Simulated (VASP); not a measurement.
# Ru2C (P-3m1) in VASP: notebook

Runs on Ru2C. Level: PBE. Tasks: single point.

Everything below comes from runs of VASP 6.6.1. Logs are shortened: lines on timing, memory, paths and dates and some standing lists are left out, and cuts for length are marked.

## (1) The cell of the first run

The structure is trigonal, space group P-3m1 (No. 164). Conventional cell: a = 3.139 Å, b = 3.139 Å, c = 4.281 Å, α = 90.00°, β = 90.00°, γ = 120.00°. Ru (site symmetry 3m) has 3 C at 2.06 Å and 3 Ru at 2.66 Å within 2.7 Å. Within 2.7 Å of C (site symmetry -3m) lie 6 Ru at 2.06 Å.

The cell was generated, and may not be a known phase.

## (2) Single point, PBE

The input, INCAR:

```
SYSTEM = Ru2C
PREC = Accurate
ENCUT = 600
EDIFF = 1E-6
ISMEAR = 0
SIGMA = 0.2
LREAL = .False.
LASPH = .True.
NELM = 120
ALGO = Normal
ISIF = 2
LWAVE = .False.
LCHARG = .True.
GGA = PE
LELF = .True.
LVHAR = .True.
NBANDS = 23
GGA_COMPAT = .False.
```

The input, KPOINTS:

```
Automatic mesh
0
Gamma
  8 8 5
  0 0 0
```

The input, POSCAR:

```
Ru2C
1.0
    3.1385427375      0.0000000000      0.0000000000
   -1.5692713688      2.7180577416      0.0000000000
    0.0000000000      0.0000000000      4.2810005582
Ru C
2 1
Direct
    0.3333333333      0.6666666667      0.2731712155
    0.6666666667      0.3333333333      0.7268287845
    0.0000000000      0.0000000000      0.5000000000
```

Potentials or basis: VASP PAW PBE potentials, release 64 (Ru_pv, C).

Launch:

```sh
> cat potpaw_PBE.64/Ru_pv/POTCAR potpaw_PBE.64/C/POTCAR > POTCAR
> mpirun -np 1 vasp_std > vasp.out
```

OUTCAR:

```text
SYSTEM = Ru2C
   PREC = Accurate
   ENCUT = 600
   EDIFF = 1E-6
   ISMEAR = 0
   LREAL = .False.
   LASPH = .True.
   NELM = 120
   ISIF = 2
   GGA = PE

 ion  position               nearest neighbor table
   1  0.333  0.667  0.273-   3 2.06   3 2.06   3 2.06   2 2.66   2 2.66   2 2.66   2 2.96   2 2.96
                             2 2.96
   2  0.667  0.333  0.727-   3 2.06   3 2.06   3 2.06   1 2.66   1 2.66   1 2.66   1 2.96   1 2.96
                             1 2.96
   3  0.000  0.000  0.500-   1 2.06   2 2.06   2 2.06   1 2.06   2 2.06   1 2.06

  LATTYP: Found a hexagonal cell.
 ALAT       =     3.1385427375
 C/A-ratio  =     1.3640090055

  Lattice vectors:

 A1 = (   3.1385427375,   0.0000000000,   0.0000000000)
 A2 = (  -1.5692713688,   2.7180577416,   0.0000000000)
 A3 = (   0.0000000000,   0.0000000000,   4.2810005582)

Analysis of symmetry for initial positions (statically):
=====================================================================
 Subroutine PRICEL returns:
 Original cell was already a primitive cell.

 Routine SETGRP: Setting up the symmetry group for a
 hexagonal supercell.

 Subroutine GETGRP returns: Found 12 space group operations
 (whereof 12 operations were pure point group operations)
 out of a pool of 24 trial point group operations.

The static configuration has the point symmetry D_3d.

Analysis of symmetry for dynamics (positions and initial velocities):
=====================================================================
 Subroutine PRICEL returns:
 Original cell was already a primitive cell.

 Routine SETGRP: Setting up the symmetry group for a
 hexagonal supercell.

 Subroutine GETGRP returns: Found 12 space group operations
 (whereof 12 operations were pure point group operations)
 out of a pool of 24 trial point group operations.

The dynamic configuration has the point symmetry D_3d.

 Subroutine INISYM returns: Found 12 space group operations
 (whereof 12 operations are pure point group operations),
 and found     1 'primitive' translations

----------------------------------------------------------------------------------------

                                     Primitive cell

  volume of cell :      36.5201

  direct lattice vectors                    reciprocal lattice vectors
     3.138542737  0.000000000  0.000000000     0.318619208  0.183954885  0.000000000
    -1.569271369  2.718057742  0.000000000     0.000000000  0.367909771  0.000000000
     0.000000000  0.000000000  4.281000558     0.000000000  0.000000000  0.233590252

  length of vectors
     3.138542737  3.138542738  4.281000558     0.367909771  0.367909771  0.233590252

  position of ions in fractional coordinates (direct lattice)
     0.333333333  0.666666667  0.273171215
     0.666666667  0.333333333  0.726828785
     0.000000000  0.000000000  0.500000000

  ion indices of the primitive-cell ions
   primitive index   ion index
                 1           1
                 2           2
                 3           3

----------------------------------------------------------------------------------------

 KPOINTS: Automatic mesh

Automatic generation of k-mesh.
 Grid dimensions read from file:
 generate k-points for:    8    8    5

 Generating k-lattice:

  Cartesian coordinates                     Fractional coordinates (reciprocal lattice)
     0.039827401  0.022994361  0.000000000     0.125000000  0.000000000  0.000000000
     0.000000000  0.045988721  0.000000000     0.000000000  0.125000000  0.000000000
     0.000000000  0.000000000  0.046718050     0.000000000  0.000000000  0.200000000

  Length of vectors
     0.045988721  0.045988721  0.046718050

  Shift w.r.t. Gamma in fractional coordinates (k-lattice)
     0.000000000  0.000000000  0.000000000

 Subroutine IBZKPT returns following result:
 ===========================================

 Found     40 irreducible k-points:

 Following reciprocal coordinates:
            Coordinates               Weight
  0.000000  0.000000  0.000000      1.000000
  0.125000  0.000000  0.000000      6.000000
  0.250000  0.000000  0.000000      6.000000
  0.375000  0.000000  0.000000      6.000000
  0.500000  0.000000  0.000000      3.000000
  0.125000  0.125000  0.000000      6.000000
[... 16 lines left out ...]
 -0.125000  0.500000  0.200000     12.000000
  0.250000  0.250000  0.200000     12.000000
 [... further k-points ...]
   k-points           NKPTS =     40   k-points in BZ     NKDIM =     40   number of bands    NBANDS=     23
   number of dos      NEDOS =    301   number of ions     NIONS =      3
   total plane-waves  NPLWV =  28224
   dimension x,y,z NGX =    28 NGY =   28 NGZ =   36
   dimension x,y,z NGXF=    56 NGYF=   56 NGZF=   72
   ions per type =               2   1
   NGX,Y,Z   is equivalent  to a cutoff of  14.83, 14.83, 13.98 a.u.
   NGXF,Y,Z  is equivalent  to a cutoff of  29.66, 29.66, 27.96 a.u.
 SYSTEM =  Ru2C
   PREC   = accura    normal or accurate (medium, high low for compatibility)
   ISTART =      0    job   : 0-new  1-cont  2-samecut
   ICHARG =      2    charge: 1-file 2-atom 10-const
   ISPIN  =      1    spin polarized calculation?
   LNONCOLLINEAR =      F non collinear calculations
   LSORBIT =      F    spin-orbit coupling
   LASPH  =      T    aspherical Exc in radial PAW
   ENCUT  =  600.0 eV  44.10 Ry    6.64 a.u.   6.27  6.27  8.55*2*pi/ulx,y,z
   NELM   =    120;   NELMIN=  2; NELMDL= -5     # of ELM steps
   EDIFF  = 0.1E-05   stopping-criterion for ELM
   LREAL  =      F    real-space projection
   EDIFFG = 0.1E-04   stopping-criterion for IOM
   NSW    =      0    number of steps for IOM
   IBRION =     -1    ionic relax: 0-MD 1-quasi-New 2-CG
   NFREE  =      0    steps in history (QN), initial steepest desc. (CG)
   ISIF   =      2    stress and relaxation
   ISYM   =      2    0-nonsym 1-usesym 2-fastsym
   POTIM  = 0.5000    time-step for ionic-motion
   TEBEG  =    0.0;   TEEND  =   0.0 temperature during run
   PSTRESS=    0.0 pullay stress
   NELECT =      32.0000    total number of electrons
   NUPDOWN=      -1.0000    fix difference up-down
   EMIN   =  10.00;   EMAX   =-10.00  energy-range for DOS
   EFERMI =   0.00;   METHOD = LEGACY
   ISMEAR =     0;   SIGMA  =   0.20  broadening in eV -4-tet -1-fermi 0-gaus
   EFERMI_NEDOS =   21; number of points for ismear=-14 and -15
   IALGO  =     38    algorithm
   IMIX   =      4    mixing-type and parameters
     AMIX     =   0.40;   BMIX     =  1.00
     AMIX_MAG =   1.60;   BMIX_MAG =  1.00
  volume/ion in A,a.u.               =      12.17        82.15
  Fermi-wavevector in a.u.,A,eV,Ry     =   1.566562  2.960372 33.390267  2.454115
  Thomas-Fermi vector in A             =   2.668871
   LORBIT       =      0    0 simple, 1 ext, 2 COOP (PROOUT), +10 PAW based schemes
   GGA     = PE    functional components
   LHFCALC =     F    Hartree Fock is set to
   AEXX    =    0.0000 exact exchange contribution
   IVDW    =     0    specifies the selected vdW correction
   LEPSILON=     F    determine dielectric tensor
   LRPA    =     F    only Hartree local field effects (RPA)
 non-spin polarized calculation
 Gauss-broadening in eV      SIGMA  =   0.20
  energy-cutoff  :      600.00
  volume of cell :       36.52
 maximum number of plane-waves:      1229
 NGX is ok and might be reduce to    28

 number of electron      32.0000003 magnetization

 Free energy of the ion-electron system (eV)
  ---------------------------------------------------
  ext. energy  EPLUGINS =         0.00000000
  ---------------------------------------------------
  free energy    TOTEN  =       -26.15895903 eV

  energy without entropy =      -26.10752089  energy(sigma->0) =      -26.13323996

 E-fermi :  10.8670     XC(G=0): -13.2277

 val. band max:       10.7980533284   @ k =   0.3750   0.2500   0.2000
 cond. band min:      10.8835698446   @ k =   0.3750   0.1250   0.0000
 fundamental gap:      0.0855165162
 Fermi energy:        10.8670018081

 k-point     1 :       0.0000    0.0000    0.0000
  band No.  band energies     occupation
      1     -32.5749      2.00000
      2     -32.2084      2.00000
      3     -32.2084      2.00000
      4     -32.0382      2.00000
      5     -32.0382      2.00000
      6     -31.9054      2.00000
[... 15 lines left out ...]
     22      18.8152      0.00000
     23      21.5998      0.00000

 k-point     2 :       0.1250    0.0000    0.0000
  band No.  band energies     occupation
      1     -32.5559      2.00000
      2     -32.2424      2.00000
      3     -32.2256      2.00000
      4     -32.0606      2.00000
      5     -32.0345      2.00000
      6     -31.9178      2.00000
[... 15 lines left out ...]
     22      19.7589      0.00000
     23      21.6004      0.00000

 k-point     3 :       0.2500    0.0000    0.0000
  band No.  band energies     occupation
      1     -32.5084      2.00000
      2     -32.3220      2.00000
      3     -32.2632      2.00000
      4     -32.1097      2.00000
      5     -32.0295      2.00000
      6     -31.9563      2.00000
[... 15 lines left out ...]
     22      21.2946      0.00000
     23      21.6005      0.00000

 k-point     4 :       0.3750    0.0000    0.0000
  band No.  band energies     occupation
      1     -32.4624      2.00000
      2     -32.3970      2.00000
      3     -32.2973      2.00000
      4     -32.1404      2.00000
      5     -32.0278      2.00000
      6     -32.0146      2.00000
[... 15 lines left out ...]
     22      19.3542      0.00000
     23      21.6002      0.00000

 k-point     5 :       0.5000    0.0000    0.0000
  band No.  band energies     occupation
      1     -32.4532      2.00000
      2     -32.4193      2.00000
      3     -32.3107      2.00000
      4     -32.1360      2.00000
      5     -32.0545      2.00000
      6     -32.0278      2.00000
[... 15 lines left out ...]
     22      18.0311      0.00000
     23      21.5977      0.00000

 k-point     6 :       0.1250    0.1250    0.0000
  band No.  band energies     occupation
      1     -32.5224      2.00000
      2     -32.2871      2.00000
      3     -32.2674      2.00000
      4     -32.0871      2.00000
      5     -32.0373      2.00000
      6     -31.9433      2.00000
[... 15 lines left out ...]
     22      21.1650      0.00000
     23      21.6019      0.00000

 k-point     7 :       0.2500    0.1250    0.0000
  band No.  band energies     occupation
      1     -32.4743      2.00000
      2     -32.3573      2.00000
      3     -32.3104      2.00000
      4     -32.1192      2.00000
      5     -32.0427      2.00000
      6     -31.9920      2.00000
[... 353 lines left out ...]
     22      20.5259      0.00000
     23      21.6014      0.00000

 k-point    21 :      -0.1250    0.3750    0.2000
  band No.  band energies     occupation
      1     -32.4811      2.00000
      2     -32.3829      2.00000
      3     -32.2886      2.00000
      4     -32.1073      2.00000
      5     -32.0567      2.00000
      6     -31.9798      2.00000
[... 15 lines left out ...]
     22      19.7263      0.00000
     23      21.5977      0.00000

 k-point    22 :       0.3750    0.1250    0.2000
  band No.  band energies     occupation
      1     -32.4988      2.00000
      2     -32.3956      2.00000
      3     -32.3257      2.00000
      4     -32.1124      2.00000
      5     -32.0641      2.00000
      6     -32.0047      2.00000
[... 15 lines left out ...]
     22      19.4232      0.00000
     23      21.6149      0.00000

 k-point    23 :      -0.1250    0.5000    0.2000
  band No.  band energies     occupation
      1     -32.4710      2.00000
      2     -32.4387      2.00000
      3     -32.3158      2.00000
      4     -32.1050      2.00000
      5     -32.0583      2.00000
      6     -32.0127      2.00000
[... 15 lines left out ...]
     22      18.7573      0.00000
     23      21.6010      0.00000

 k-point    24 :       0.2500    0.2500    0.2000
  band No.  band energies     occupation
      1     -32.4705      2.00000
      2     -32.4035      2.00000
      3     -32.3488      2.00000
      4     -32.0937      2.00000
      5     -32.0831      2.00000
      6     -32.0024      2.00000
[... 15 lines left out ...]
     22      19.9677      0.00000
     23      20.6777      0.00000

 [... further k-points ...]

------------------------ aborting loop because EDIFF is reached ----------------------------------------

  FORCE on cell =-STRESS in cart. coord.  units (eV):
  Direction    XX          YY          ZZ          XY          YZ          ZX
  --------------------------------------------------------------------------------------
  -------------------------------------------------------------------------------------
  Total        0.1761000      0.1761000      0.0494173     -0.0000000      0.0000000      0.0000000
  in kB        7.7257031      7.7257031      2.1679934     -0.0000000      0.0000000      0.0000000
  external PRESSURE =       5.8731332 kB  Pullay stress =       0.0000000 kB

 VOLUME and BASIS-vectors are now :
 -----------------------------------------------------------------------------
  energy-cutoff  :      600.00
  volume of cell :       36.52
      direct lattice vectors                 reciprocal lattice vectors
     3.138542737  0.000000000  0.000000000     0.318619208  0.183954885  0.000000000
    -1.569271369  2.718057742  0.000000000     0.000000000  0.367909771  0.000000000
     0.000000000  0.000000000  4.281000558     0.000000000  0.000000000  0.233590252

 POSITION                                       TOTAL-FORCE (eV/Angst)
 -----------------------------------------------------------------------------------
     -0.00000      1.81204      1.16945         0.000000      0.000000     -0.049835
      1.56927      0.90602      3.11155        -0.000000     -0.000000      0.049835
      0.00000      0.00000      2.14050        -0.000000      0.000000      0.000000
 -----------------------------------------------------------------------------------
    total drift:                               -0.000000      0.000000      0.000000

  FREE ENERGIE OF THE ION-ELECTRON SYSTEM (eV)
  ---------------------------------------------------
  free  energy   TOTEN  =       -26.1589590333 eV

  energy  without entropy=      -26.1075208940  energy(sigma->0) =      -26.13323996
```

Wall time 53 s (1 thread of Intel Xeon (Emerald Rapids), shared host); peak memory 0.19 GiB.

What came out:

* Free energy: -26.1590 eV
* Pressure: 0.6 GPa
* Largest force: 0.050 eV/Å
* Band gap on the k mesh: zero (bands 16 and 17 overlap by 0.69 eV)

Forces in eV/Å, atoms in the order of the input:
```
Ru   0.000  0.000 -0.050
Ru   0.000  0.000  0.050
C    0.000  0.000  0.000
```

Stress tensor (GPa, compression positive):
```
0.77 0.00 0.00
0.00 0.77 0.00
0.00 0.00 0.22
```

Levels at points of the mesh, in eV from the Fermi level:
| k point | band 13 | band 14 | band 15 | band 16 | band 17 | band 18 | band 19 | band 20 |
| --- | --- | --- | --- | --- | --- | --- | --- | --- |
| (0.00, 0.00, 0.00) | -2.58 | -1.88 | -1.88 | -0.51 | -0.16 | -0.16 | 2.01 | 6.24 |
| (0.50, 0.00, 0.00) | -2.40 | -1.36 | -0.31 | 0.41 | 0.84 | 0.94 | 2.73 | 2.91 |

## (3) Single point, PBE

The input, INCAR:

```
PREC = Accurate
ENCUT = 600
EDIFF = 1E-6
ISMEAR = 0
SIGMA = 0.2
LREAL = False
LASPH = True
NELM = 120
ALGO = Normal
ISIF = 2
LWAVE = False
LCHARG = False
GGA = PE
NBANDS = 41
GGA_COMPAT = False
```

The input, KPOINTS:

```
Automatic mesh
0
Gamma
  7 7 2
```

The input, POSCAR:

```
Ru2C
1.0
    2.6611653635      0.0000000000      0.0000000000
   -1.3305826818      2.3046368085      0.0000000000
    0.0000000000      0.0000000000     11.1860637265
Ru C
4 2
Direct
    0.6666666667      0.3333333333      0.7863330793
    0.3333333333      0.6666666667      0.5977350716
    0.3333333333      0.6666666667      0.2136669207
    0.6666666667      0.3333333333      0.4022649284
    0.3333333333      0.6666666667      0.0122895367
    0.6666666667      0.3333333333     -0.0122895367
```

Potentials or basis: VASP PAW PBE potentials, release 64 (Ru_pv, C).

Launch:

```sh
> cat potpaw_PBE.64/Ru_pv/POTCAR potpaw_PBE.64/C/POTCAR > POTCAR
> mpirun -np 1 vasp_std > vasp.out
```

Run time: 62 s. Hardware: 1 thread of Intel Xeon 8481C, shared host; peak memory 0.23 GiB.

It converged, with:

```
Free energy            : -53.1827 eV
Pressure               : -0.2 GPa
Largest force          : 0.035 eV/Å
Band gap on the k mesh : zero (bands 32 and 33 overlap by 2.26 eV)
```

Forces on the atoms (eV/Å):
```
Ru   0.000  0.000 -0.015
Ru   0.000  0.000  0.014
Ru   0.000  0.000  0.015
Ru   0.000  0.000 -0.014
C    0.000  0.000  0.035
C    0.000  0.000 -0.035
```

Levels at points of the mesh, in eV from the Fermi level:
```
           k point  band 29  band 30  band 31  band 32  band 33  band 34  band 35  band 36
(0.00, 0.00, 0.00)    -2.08    -2.08    -1.57    -0.68    -0.68     0.11     0.11     1.06
(0.00, 0.00, 0.50)    -2.08    -2.08    -0.74    -0.74    -0.48     0.23     0.23     0.94
```

Caveat: the k points lie up to 0.39 Å⁻¹ apart, too coarse for converged energies and pressures of a metal.

## (4) Single point, PBE

The input, INCAR:

```
  PREC = Accurate
  ENCUT = 600
  EDIFF = 1E-6
  ISMEAR = 0
  SIGMA = 0.1
  LREAL = False
  LASPH = True
  NELM = 120
  ALGO = Normal
  ISIF = 2
  LWAVE = False
  LCHARG = False
  GGA = PE
  NBANDS = 41
  GGA_COMPAT = False
```

The input, KPOINTS:

```
Automatic mesh
0
Gamma
  6 6 2
```

The input, POSCAR:

```
Ru2C
1.0
    2.6621046572      0.0000000000      0.0000000000
   -1.3310523286      2.3054502606      0.0000000000
    0.0000000000      0.0000000000     11.1605293425
Ru C
4 2
Direct
    0.6666666667      0.3333333333      0.7869320032
    0.3333333333      0.6666666667      0.5955268626
    0.3333333333      0.6666666667      0.2130679968
    0.6666666667      0.3333333333      0.4044731374
    0.3333333333      0.6666666667      0.0126120559
    0.6666666667      0.3333333333      0.9873879441
```

Launch:

```sh
> cat potpaw_PBE.64/Ru_pv/POTCAR potpaw_PBE.64/C/POTCAR > POTCAR
> mpirun -np 1 vasp_std > vasp.out
```

Run time: 45 s. Hardware: 1 thread of Intel Xeon 8481C, shared host; peak memory 0.23 GiB.

The run converged. Its results:

* Free energy: -53.0963 eV
* Pressure: 0.0 GPa
* Largest force: 0.030 eV/Å
* Band gap on the k mesh: zero (bands 32 and 33 overlap by 2.39 eV)

Forces on the atoms (eV/Å):
```
Ru   0.000  0.000  0.000
Ru   0.000  0.000 -0.005
Ru   0.000  0.000  0.000
Ru   0.000  0.000  0.005
C    0.000  0.000  0.030
C    0.000  0.000 -0.030
```

Stress tensor (GPa, compression positive):
```
 0.13  0.00  0.00
 0.00  0.13  0.00
 0.00  0.00 -0.15
```

Levels at points of the mesh, in eV from the Fermi level:
| k point | band 29 | band 30 | band 31 | band 32 | band 33 | band 34 | band 35 | band 36 |
| --- | --- | --- | --- | --- | --- | --- | --- | --- |
| (0.00, 0.00, 0.00) | -2.06 | -2.06 | -1.53 | -0.75 | -0.75 | 0.14 | 0.14 | 1.02 |
| (0.50, 0.00, 0.00) | -0.29 | 0.19 | 1.00 | 1.34 | 1.68 | 1.87 | 2.12 | 2.14 |
| (0.00, 0.00, 0.50) | -2.07 | -2.07 | -0.82 | -0.82 | -0.46 | 0.27 | 0.27 | 0.88 |
| (0.50, 0.00, 0.50) | 0.01 | 0.12 | 1.45 | 1.52 | 1.68 | 1.87 | 2.07 | 2.12 |

Caveat: the k points lie up to 0.45 Å⁻¹ apart, too coarse for converged energies and pressures of a metal.

## (5) Overview

| cell | k mesh | smearing | gap on the mesh (eV) | pressure (GPa) | largest force (eV/Å) |
| --- | --- | --- | --- | --- | --- |
| a = 3.139, b = 3.139, c = 4.281 Å, angles 90.0, 90.0, 120.0°, 3 atoms, atomic positions A | 8 × 8 × 5 | gaussian 0.2 eV | none | 0.6 | 0.05 |
| a = 2.661, b = 2.661, c = 11.186 Å, angles 90.0, 90.0, 120.0°, 6 atoms, atomic positions B | 7 × 7 × 2 | gaussian 0.2 eV | none | -0.2 | 0.03 |
| a = 2.662, b = 2.662, c = 11.161 Å, angles 90.0, 90.0, 120.0°, 6 atoms, atomic positions C | 6 × 6 × 2 | gaussian 0.1 eV | none | 0.0 | 0.03 |

Alike in all rows: task single point; level PBE; potentials or basis VASP PAW PBE potentials, release 64 (Ru_pv, C); no spin polarisation; cutoff (eV) 600.

Caveats: some runs use coarse meshes.

Total energies depend on the potentials used, so only differences within one code and one set of settings carry meaning.

The gap in the log of VASP goes by the Fermi energy; the results here count the filled bands.